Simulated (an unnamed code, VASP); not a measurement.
Cu: VASP beside the unnamed code

```
Cu
1.0
     0.00000    1.80750    1.80750
     1.80750    0.00000    1.80750
     1.80750    1.80750    0.00000
Cu
1
Cartesian
  0.0000 0.0000 0.0000
```

Alike in both runs: functional HSE06; k mesh 7 × 7 × 7; occupations fermi-dirac, width 0.05 eV; no spin polarisation.

```csv
,VASP,unnamed code
version,VASP 6.6.1,unnamed code
potentials or method,"VASP PAW PBE potentials, release 64 (Cu)",unnamed-code PAW
plane-wave cutoff (eV),520,420
valence electrons in the cell,11,19
task,single point,band structure
```

```tsv
	VASP	unnamed code	unnamed code less VASP
gap on the k mesh at the Fermi level (eV)	none	none	-
pressure (GPa)	1.9	1.6	-0.28
```

A gap of «none» marks a metal or a gap that the smearing closes. VASP's potentials hold 11 valence electrons a cell and the unnamed code's 19, so a difference there can come from the potentials and not from the codes.

The k mesh is coarse, so the values compare programs but aren't converged.

Cost of the runs:

- unnamed code: 71 s of wall time on 2 threads of an Arm Neoverse V2, started by `dft run input.yaml --threads 2 --pin off --max-ram 5632MiB --backend cpu --events-out ev --progress --plain --runs-dir out`.

Each time is that of a single run on a shared host, so it is rough. A time includes anything else that the run computed. The unnamed code was a development build.
